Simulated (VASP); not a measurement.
Crystal: Na2N.

```
CELL_PARAMETERS angstrom
4.25181 0.00000 0.00000
-2.12591 3.68218 0.00000
0.00000 0.00000 3.97935
ATOMIC_POSITIONS crystal
Na 0.33333 0.66667 0.00000
Na 0.66667 0.33333 0.00000
N 0.00000 0.00000 0.00000
```

The cell was generated, and may not be a known phase.

- Program: VASP 6.6.1
- Task: relaxation of cell and atoms
- Functional: PBE
- Potentials or basis: VASP PAW PBE potentials, release 64 (Na_sv, N_h)
- Cutoff: 1330 eV
- k mesh: 6 × 6 × 4
- Occupations: gaussian, width 0.1 eV
- Spin: no spin polarisation

At the start: pressure 1.3 GPa; volume 20.77 Å³/atom.

Question: How do energy, volume and symmetry change on relaxing?

Answer: Over 8 steps the energy falls by 38.5 meV/atom and the volume is 17.95 Å³/atom (-13.6 %); space group P6/mmm (No. 191, to 0.1 Å) before and after.

The path:
```tsv
step	energy change (eV)	largest force (eV/Å)	pressure (GPa)	volume (Å³)
1	0.0000	0.0000	1.31	62.30
2	-0.0340	0.0000	-0.14	63.82
3	-0.0398	0.0000	-0.97	64.82
4	-0.0503	0.0000	-0.97	63.80
5	-0.0796	0.0000	-0.92	60.74
6	-0.1133	0.0000	-0.59	54.65
7	-0.1121	0.0000	0.75	52.86
8	-0.1154	0.0000	-0.02	53.84
```

Final structure:
```cif
data_structure
_symmetry_space_group_name_H-M 'P 1'
_symmetry_Int_Tables_number 1
_cell_length_a 4.3382
_cell_length_b 4.3382
_cell_length_c 3.3036
_cell_angle_alpha 90.000
_cell_angle_beta 90.000
_cell_angle_gamma 120.000
_cell_volume 53.84
loop_
_atom_site_label
_atom_site_type_symbol
_atom_site_fract_x
_atom_site_fract_y
_atom_site_fract_z
_atom_site_occupancy
Na1 Na 0.33333 0.66667 0.00000 1
Na2 Na 0.66667 0.33333 0.00000 1
N1 N 0.00000 0.00000 0.00000 1
```

Caveat: the k points lie up to 0.48 Å⁻¹ apart in the final cell, too coarse for converged energies and pressures of a metal; a cell axis changed by over 15 % at a fixed basis, so the end point is rough.

Time and hardware: the PBE cell relaxation behind this (3 atoms in its input) took 4.8 min on one MPI rank of Intel Xeon 6975P-C (Granite Rapids). The command was `mpirun -np 1 vasp_std > vasp.out`. The host was shared with other jobs, which can slow a run.
